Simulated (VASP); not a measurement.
Runs of VASP 6.6.1 on Na2Ag. The structure is that of space group P6/mmm (No. 191), or close to it. The cells are those of the table. 

```tsv
task	cell	k mesh	cutoff (eV)	gap on the mesh (eV)	pressure (GPa)	relaxed volume (Å³/atom)
relaxation of cell and atoms	relaxed from a = 4.820, b = 4.820, c = 3.064 Å, angles 90.0, 90.0, 120.0°, 3 atoms	6 × 6 × 6	600	none	0.0	(a)
single point	a = 4.820, b = 4.820, c = 3.064 Å, angles 90.0, 90.0, 120.0°, 3 atoms	6 × 6 × 6	520	none	4.9	-
single point	a = 5.203, b = 5.203, c = 3.134 Å, angles 90.0, 90.0, 120.0°, 3 atoms	6 × 6 × 6	520	none	0.0	-
single point	a = 5.212, b = 5.212, c = 3.096 Å, angles 90.0, 90.0, 120.0°, 3 atoms	12 × 12 × 14	520	none	0.1	-
relaxation of cell and atoms	relaxed from a = 5.203, b = 5.203, c = 3.134 Å, angles 90.0, 90.0, 120.0°, 3 atoms	12 × 12 × 14	600	none	0.0	24.28
```

Alike in all rows: level PBE; potentials or basis VASP PAW PBE potentials, release 64 (Na_pv, Ag); no spin polarisation; smearing gaussian 0.1 eV.

**Question.** Estimate the missing entries.

**Answer.** (a) 24.59.

Caveats: the volume moved by over 15 % at a fixed basis, so the end points are rough (at least some runs); the cell stands under pressure (at least some runs).

A k mesh can miss the band edges, and the runs leave out spin-orbit coupling on Ag.

A gap of «none» marks levels without a gap at the run's occupations.

Wall-clock times with 3 atoms in the input: PBE single point (3 runs), 11 s to 2.2 min each; PBE cell relaxation (2 runs), 53 s to 5.1 min each. They ran on one MPI rank of Intel Xeon 6975P-C (Granite Rapids). Launch command: `mpirun -np 1 vasp_std > vasp.out`. Each time covers all that its run computed. The hosts were shared with other jobs, which can slow a run.
